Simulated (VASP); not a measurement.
# Ca (Im-3m) in VASP: further runs

Runs on Ca. Level: PBE. Tasks: single point.

All numbers are computed with VASP 6.6.1; they aren't measurements. Logs are shortened: lines on timing, memory, paths and dates and some standing lists are left out, and cuts for length are marked.

**1. The cell of the first run**

Symmetry: Im-3m, No. 229, cubic system. Conventional cell: a = 4.386 Å, b = 4.386 Å, c = 4.386 Å, α = 90.00°, β = 90.00°, γ = 90.00°. Within 5.0 Å of Ca (site symmetry m-3m) lie 14 Ca at 3.80 to 4.39 Å.

This isn't the form of Ca at room conditions, which is fcc.

**2. Single point, PBE (42.18 Å³/atom)**

The input, INCAR:

```
SYSTEM = Ca
PREC = Accurate ; ENCUT = 500
EDIFF = 1E-6 ; ISMEAR = 0
SIGMA = 0.05 ; LREAL = .False.
LASPH = .True. ; NELM = 120
ALGO = Normal ; ISIF = 2
LWAVE = .False. ; LCHARG = .False.
GGA = PE ; NBANDS = 11
GGA_COMPAT = .False.
```

The input, KPOINTS:

```
Automatic mesh
0
Gamma
  14 14 14
  0 0 0
```

The input, POSCAR:

```
Ca
1.0
   -2.1928819642      2.1928819642      2.1928819642
    2.1928819642     -2.1928819642      2.1928819642
    2.1928819642      2.1928819642     -2.1928819642
Ca
1
Direct
    0.0000000000      0.0000000000      0.0000000000
```

Potentials or basis: VASP PAW PBE potentials, release 64 (Ca_sv).

Launch:

```console
$ cat potpaw_PBE.64/Ca_sv/POTCAR > POTCAR
$ mpirun -np 1 vasp_std > vasp.out
```

OUTCAR:

```text
SYSTEM = Ca
   PREC = Accurate
   ENCUT = 500
   EDIFF = 1E-6
   ISMEAR = 0
   LREAL = .False.
   LASPH = .True.
   NELM = 120
   ISIF = 2
   GGA = PE

 ion  position               nearest neighbor table
   1  0.000  0.000  0.000-

  LATTYP: Found a body centered cubic cell.
 ALAT       =     4.3857639284

  Lattice vectors:

 A1 = (  -2.1928819642,   2.1928819642,   2.1928819642)
 A2 = (   2.1928819642,  -2.1928819642,   2.1928819642)
 A3 = (   2.1928819642,   2.1928819642,  -2.1928819642)

Analysis of symmetry for initial positions (statically):
=====================================================================
 Subroutine PRICEL returns:
 Original cell was already a primitive cell.

 Routine SETGRP: Setting up the symmetry group for a
 body centered cubic supercell.

 Subroutine GETGRP returns: Found 48 space group operations
 (whereof 48 operations were pure point group operations)
 out of a pool of 48 trial point group operations.

The static configuration has the point symmetry O_h .

Analysis of symmetry for dynamics (positions and initial velocities):
=====================================================================
 Subroutine PRICEL returns:
 Original cell was already a primitive cell.

 Routine SETGRP: Setting up the symmetry group for a
 body centered cubic supercell.

 Subroutine GETGRP returns: Found 48 space group operations
 (whereof 48 operations were pure point group operations)
 out of a pool of 48 trial point group operations.

The dynamic configuration has the point symmetry O_h .

 Subroutine INISYM returns: Found 48 space group operations
 (whereof 48 operations are pure point group operations),
 and found     1 'primitive' translations

----------------------------------------------------------------------------------------

                                     Primitive cell

  volume of cell :      42.1799

  direct lattice vectors                    reciprocal lattice vectors
    -2.192881964  2.192881964  2.192881964     0.000000000  0.228010448  0.228010448
     2.192881964 -2.192881964  2.192881964     0.228010448  0.000000000  0.228010448
     2.192881964  2.192881964 -2.192881964     0.228010448  0.228010448  0.000000000

  length of vectors
     3.798182977  3.798182977  3.798182977     0.322455469  0.322455469  0.322455469

  position of ions in fractional coordinates (direct lattice)
     0.000000000  0.000000000  0.000000000

  ion indices of the primitive-cell ions
   primitive index   ion index
                 1           1

----------------------------------------------------------------------------------------

 KPOINTS: Automatic mesh

Automatic generation of k-mesh.
 Grid dimensions read from file:
 generate k-points for:   14   14   14

 Generating k-lattice:

  Cartesian coordinates                     Fractional coordinates (reciprocal lattice)
     0.000000000  0.016286461  0.016286461     0.071428571  0.000000000  0.000000000
     0.016286461  0.000000000  0.016286461     0.000000000  0.071428571  0.000000000
     0.016286461  0.016286461  0.000000000     0.000000000  0.000000000  0.071428571

  Length of vectors
     0.023032533  0.023032533  0.023032533

  Shift w.r.t. Gamma in fractional coordinates (k-lattice)
     0.000000000  0.000000000  0.000000000

 Subroutine IBZKPT returns following result:
 ===========================================

 Found    104 irreducible k-points:

 Following reciprocal coordinates:
            Coordinates               Weight
  0.000000  0.000000  0.000000      1.000000
  0.071429  0.000000  0.000000     12.000000
  0.142857  0.000000  0.000000     12.000000
  0.214286  0.000000  0.000000     12.000000
  0.285714  0.000000  0.000000     12.000000
  0.357143  0.000000  0.000000     12.000000
[... 16 lines left out ...]
  0.285714  0.285714  0.000000     24.000000
  0.357143  0.285714 -0.000000     24.000000
 [... further k-points ...]
   k-points           NKPTS =    104   k-points in BZ     NKDIM =    104   number of bands    NBANDS=     11
   number of dos      NEDOS =    301   number of ions     NIONS =      1
   total plane-waves  NPLWV =  21952
   dimension x,y,z NGX =    28 NGY =   28 NGZ =   28
   dimension x,y,z NGXF=    56 NGYF=   56 NGZF=   56
   ions per type =               1
   NGX,Y,Z   is equivalent  to a cutoff of  12.26, 12.26, 12.26 a.u.
   NGXF,Y,Z  is equivalent  to a cutoff of  24.51, 24.51, 24.51 a.u.
 SYSTEM =  Ca
   PREC   = accura    normal or accurate (medium, high low for compatibility)
   ISTART =      0    job   : 0-new  1-cont  2-samecut
   ICHARG =      2    charge: 1-file 2-atom 10-const
   ISPIN  =      1    spin polarized calculation?
   LNONCOLLINEAR =      F non collinear calculations
   LSORBIT =      F    spin-orbit coupling
   LASPH  =      T    aspherical Exc in radial PAW
   ENCUT  =  500.0 eV  36.75 Ry    6.06 a.u.   6.92  6.92  6.92*2*pi/ulx,y,z
   NELM   =    120;   NELMIN=  2; NELMDL= -5     # of ELM steps
   EDIFF  = 0.1E-05   stopping-criterion for ELM
   LREAL  =      F    real-space projection
   EDIFFG = 0.1E-04   stopping-criterion for IOM
   NSW    =      0    number of steps for IOM
   IBRION =     -1    ionic relax: 0-MD 1-quasi-New 2-CG
   NFREE  =      0    steps in history (QN), initial steepest desc. (CG)
   ISIF   =      2    stress and relaxation
   ISYM   =      2    0-nonsym 1-usesym 2-fastsym
   POTIM  = 0.5000    time-step for ionic-motion
   TEBEG  =    0.0;   TEEND  =   0.0 temperature during run
   PSTRESS=    0.0 pullay stress
   NELECT =      10.0000    total number of electrons
   NUPDOWN=      -1.0000    fix difference up-down
   EMIN   =  10.00;   EMAX   =-10.00  energy-range for DOS
   EFERMI =   0.00;   METHOD = LEGACY
   ISMEAR =     0;   SIGMA  =   0.05  broadening in eV -4-tet -1-fermi 0-gaus
   EFERMI_NEDOS =   21; number of points for ismear=-14 and -15
   IALGO  =     38    algorithm
   IMIX   =      4    mixing-type and parameters
     AMIX     =   0.40;   BMIX     =  1.00
     AMIX_MAG =   1.60;   BMIX_MAG =  1.00
  volume/ion in A,a.u.               =      42.18       284.64
  Fermi-wavevector in a.u.,A,eV,Ry     =   1.013226  1.914719 13.968102  1.026627
  Thomas-Fermi vector in A             =   2.146382
   LORBIT       =      0    0 simple, 1 ext, 2 COOP (PROOUT), +10 PAW based schemes
   GGA     = PE    functional components
   LHFCALC =     F    Hartree Fock is set to
   AEXX    =    0.0000 exact exchange contribution
   IVDW    =     0    specifies the selected vdW correction
   LEPSILON=     F    determine dielectric tensor
   LRPA    =     F    only Hartree local field effects (RPA)
 non-spin polarized calculation
 Gauss-broadening in eV      SIGMA  =   0.05
  energy-cutoff  :      500.00
  volume of cell :       42.18
 maximum number of plane-waves:      1096
   NGX = 13   NGY = 13   NGZ = 13

 number of electron      10.0000002 magnetization

 Free energy of the ion-electron system (eV)
  ---------------------------------------------------
  ext. energy  EPLUGINS =         0.00000000
  ---------------------------------------------------
  free energy    TOTEN  =        -1.91340029 eV

  energy without entropy =       -1.91118622  energy(sigma->0) =       -1.91229325

 E-fermi :   2.0255     XC(G=0):  -7.7364

 val. band max:        2.0229825862   @ k =   0.5000   0.5000   0.3571
 cond. band min:       2.0306987072   @ k =  -0.4286  -0.4286   0.1429
 fundamental gap:      0.0077161210
 Fermi energy:         2.0255225032

 k-point     1 :       0.0000    0.0000    0.0000
  band No.  band energies     occupation
      1     -40.0499      2.00000
      2     -20.9651      2.00000
      3     -20.9651      2.00000
      4     -20.9651      2.00000
      5      -2.0602      2.00000
      6       4.3056      0.00000
      7       4.3056      0.00000
      8       4.3056      0.00000
      9       5.3603      0.00000
     10       5.3603      0.00000
     11      12.2133      0.00000

 k-point     2 :       0.0714    0.0000    0.0000
  band No.  band energies     occupation
      1     -40.0492      2.00000
      2     -20.9722      2.00000
      3     -20.9675      2.00000
      4     -20.9651      2.00000
      5      -1.9677      2.00000
      6       4.2477      0.00000
      7       4.2708      0.00000
      8       4.3754      0.00000
      9       5.2904      0.00000
     10       5.3618      0.00000
     11      12.1066      0.00000

 k-point     3 :       0.1429    0.0000    0.0000
  band No.  band energies     occupation
      1     -40.0471      2.00000
      2     -20.9920      2.00000
      3     -20.9740      2.00000
      4     -20.9651      2.00000
      5      -1.6948      2.00000
      6       4.0927      0.00000
      7       4.1151      0.00000
      8       4.5808      0.00000
      9       5.1744      0.00000
     10       5.3714      0.00000
     11      11.5459      0.00000

 k-point     4 :       0.2143    0.0000    0.0000
  band No.  band energies     occupation
      1     -40.0441      2.00000
      2     -21.0204      2.00000
      3     -20.9835      2.00000
      4     -20.9650      2.00000
      5      -1.2562      2.00000
      6       3.7804      0.00000
      7       3.8858      0.00000
      8       4.9090      0.00000
      9       5.1525      0.00000
     10       5.4006      0.00000
     11      10.4561      0.00000
[... 239 lines left out ...]
 k-point    22 :       0.3571    0.2143    0.0000
  band No.  band energies     occupation
      1     -40.0339      2.00000
      2     -21.0854      2.00000
      3     -21.0323      2.00000
      4     -20.9796      2.00000
      5       1.4879      2.00000
      6       2.1867      0.00001
      7       3.0157      0.00000
      8       5.2528      0.00000
      9       5.6044      0.00000
     10       6.7316      0.00000
     11       6.9571      0.00000

 k-point    23 :       0.2857    0.2857    0.0000
  band No.  band energies     occupation
      1     -40.0337      2.00000
      2     -21.0777      2.00000
      3     -21.0402      2.00000
      4     -20.9816      2.00000
      5       1.4880      2.00000
      6       2.4129      0.00000
      7       2.8248      0.00000
      8       5.3377      0.00000
      9       5.5327      0.00000
     10       6.8281      0.00000
     11       6.8781      0.00000

 k-point    24 :       0.3571    0.2857   -0.0000
  band No.  band energies     occupation
      1     -40.0333      2.00000
      2     -21.0722      2.00000
      3     -21.0507      2.00000
      4     -20.9824      2.00000
      5       2.0324      0.84492
      6       2.1120      0.01445
      7       2.6396      0.00000
      8       5.3922      0.00000
      9       5.5470      0.00000
     10       6.5947      0.00000
     11       7.1376      0.00000

 [... further k-points ...]
[... 5 lines left out ...]
  --------------------------------------------------------------------------------------
  -------------------------------------------------------------------------------------
  Total        0.0000349      0.0000349      0.0000349      0.0000000     -0.0000000      0.0000000
  in kB        0.0013252      0.0013252      0.0013252      0.0000000     -0.0000000      0.0000000
  external PRESSURE =       0.0013252 kB  Pullay stress =       0.0000000 kB

 VOLUME and BASIS-vectors are now :
 -----------------------------------------------------------------------------
  energy-cutoff  :      500.00
  volume of cell :       42.18
      direct lattice vectors                 reciprocal lattice vectors
    -2.192881964  2.192881964  2.192881964     0.000000000  0.228010448  0.228010448
     2.192881964 -2.192881964  2.192881964     0.228010448  0.000000000  0.228010448
     2.192881964  2.192881964 -2.192881964     0.228010448  0.228010448  0.000000000

 POSITION                                       TOTAL-FORCE (eV/Angst)
 -----------------------------------------------------------------------------------
      0.00000      0.00000      0.00000        -0.000000      0.000000     -0.000000
 -----------------------------------------------------------------------------------
    total drift:                               -0.000000     -0.000000     -0.000000

  FREE ENERGIE OF THE ION-ELECTRON SYSTEM (eV)
  ---------------------------------------------------
  free  energy   TOTEN  =        -1.9134002900 eV

  energy  without entropy=       -1.9111862174  energy(sigma->0) =       -1.91229325
```

Run time: 25 s. Hardware: 1 thread of Intel Xeon Platinum 8259CL at 2.50GHz (Skylake/Cascade Lake), shared host; peak memory 0.18 GiB.

What came out:

```
Free energy            : -1.9134 eV
Pressure               : 0.0 GPa
Band gap on the k mesh : zero (bands 5 and 6 overlap by 0.27 eV)
```

Levels at points of the mesh, in eV from the Fermi level:
| k point | band 1 | band 2 | band 3 | band 4 | band 5 | band 6 | band 7 | band 8 | band 9 | band 10 |
| --- | --- | --- | --- | --- | --- | --- | --- | --- | --- | --- |
| (0.00, 0.00, 0.00) | -42.08 | -22.99 | -22.99 | -22.99 | -4.09 | 2.28 | 2.28 | 2.28 | 3.33 | 3.33 |
| (0.50, 0.00, 0.00) | -42.06 | -23.13 | -23.04 | -22.99 | -0.92 | -0.04 | 1.32 | 3.24 | 3.61 | 4.37 |
| (0.50, 0.50, 0.50) | -42.05 | -23.09 | -23.09 | -23.09 | 0.03 | 0.03 | 3.91 | 3.91 | 3.91 | 4.14 |

**3. Single point, PBE (43.26 Å³/atom)**

This run uses another cell than the first one, of 43.26 Å³/atom.

The input, INCAR:

```
SYSTEM = Ca
  PREC = Accurate
  ENCUT = 500
  EDIFF = 1E-6
  ISMEAR = 0
  SIGMA = 0.05
  LREAL = .FALSE.
  LASPH = .TRUE.
  NELM = 120
  ALGO = Normal
  ISIF = 2
  LWAVE = .FALSE.
  LCHARG = .FALSE.
  GGA = PE
  NBANDS = 11
  GGA_COMPAT = .FALSE.
```

The input, KPOINTS:

```
Automatic mesh
0
G
  14 14 14
  0 0 0
```

The input, POSCAR:

```
Ca
1.0
   -2.2114683294      2.2114683294      2.2114683294
    2.2114683294     -2.2114683294      2.2114683294
    2.2114683294      2.2114683294     -2.2114683294
Ca
1
Direct
    0.0000000000      0.0000000000      0.0000000000
```

Potentials or basis: VASP PAW PBE potentials, release 64 (Ca_sv).

Launch:

```console
$ cat potpaw_PBE.64/Ca_sv/POTCAR > POTCAR
$ mpirun -np 1 vasp_std > vasp.out
```

Wall time 26 s (1 thread of Intel Xeon Platinum 8259CL at 2.50GHz (Skylake/Cascade Lake), shared host); peak memory 0.18 GiB.

Results (log left out):

```yaml
Free_energy: -1.9122 eV
Pressure: -0.4 GPa
Band_gap_on_the_k_mesh: zero (bands 5 and 6 overlap by 0.28 eV)
```

Levels at points of the mesh, in eV from the Fermi level:
```csv
k point,band 2,band 3,band 4,band 5,band 6,band 7,band 8,band 9
"(0.00, 0.00, 0.00)",-23.06,-23.06,-23.06,-4.04,2.24,2.24,2.24,3.27
"(0.50, 0.00, 0.00)",-23.18,-23.10,-23.06,-0.91,-0.06,1.31,3.17,3.53
"(0.50, 0.50, 0.50)",-23.15,-23.15,-23.15,0.06,0.06,3.81,3.81,3.81
```

The gap in the log of VASP goes by the Fermi energy; the results here count the filled bands.